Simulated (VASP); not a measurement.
Runs of VASP 6.6.1 on Al2O3. The structure is that of space group P-6m2 (No. 187), or close to it. The cells are those of the table. 

```tsv
cell	gap on the mesh (eV)	pressure (GPa)	largest force (eV/Å)
a = 2.966, b = 2.966, c = 8.832 Å, angles 90.0, 90.0, 120.0°, 5 atoms	4.69	-8.4	1.38
a = 2.643, b = 2.643, c = 11.121 Å, angles 90.0, 90.0, 120.0°, 5 atoms	3.82	12.1	3.19
a = 2.838, b = 2.838, c = 9.645 Å, angles 90.0, 90.0, 120.0°, 5 atoms	6.05	-2.2	0.55
a = 3.107, b = 3.107, c = 8.046 Å, angles 90.0, 90.0, 120.0°, 5 atoms	3.01	-12.9	3.64
a = 2.924, b = 2.924, c = 9.086 Å, angles 90.0, 90.0, 120.0°, 5 atoms	5.17	-6.6	0.74
a = 2.794, b = 2.794, c = 9.949 Å, angles 90.0, 90.0, 120.0°, 5 atoms	5.98	0.5	1.18
a = 2.714, b = 2.714, c = 10.543 Å, angles 90.0, 90.0, 120.0°, 5 atoms	5.14	6.1	2.31
a = 3.045, b = 3.045, c = 8.378 Å, angles 90.0, 90.0, 120.0°, 5 atoms	(a)	(b)	2.62
```

Alike in all rows: task single point; level r2SCAN; potentials or basis VASP PAW PBE potentials, release 64 (Al, O); no spin polarisation; k mesh 12 × 12 × 4; cutoff (eV) 520; smearing gaussian 0.05 eV.

Question: Fill in the values left out.

Answer: (a) 3.73; (b) -11.2.

Caveats: the PAW data sets were made with another functional, which shifts forces and pressure a little; the stress differs along the axes, from -16 to 6 GPa (at least some runs); the stress differs along the axes, from -37 to 37 GPa (at least some runs); the stress differs along the axes, from -10 to 2 GPa (at least some runs); the stress differs along the axes, from -30 to 21 GPa (at least some runs); the stress differs along the axes, from -11 to 1 GPa (at least some runs); the stress differs along the axes, from -15 to 8 GPa (at least some runs).

A k mesh can miss the band edges.

Cost: 8 timed runs behind this (r2SCAN single point; inputs of 5 atoms) took 6 to 11 min of wall time each (median 9.2 min), on one MPI rank of Intel Xeon 8259CL. Launch command: `mpirun -np 1 vasp_std > vasp.out`. The hosts were shared with other jobs, which can slow a run.
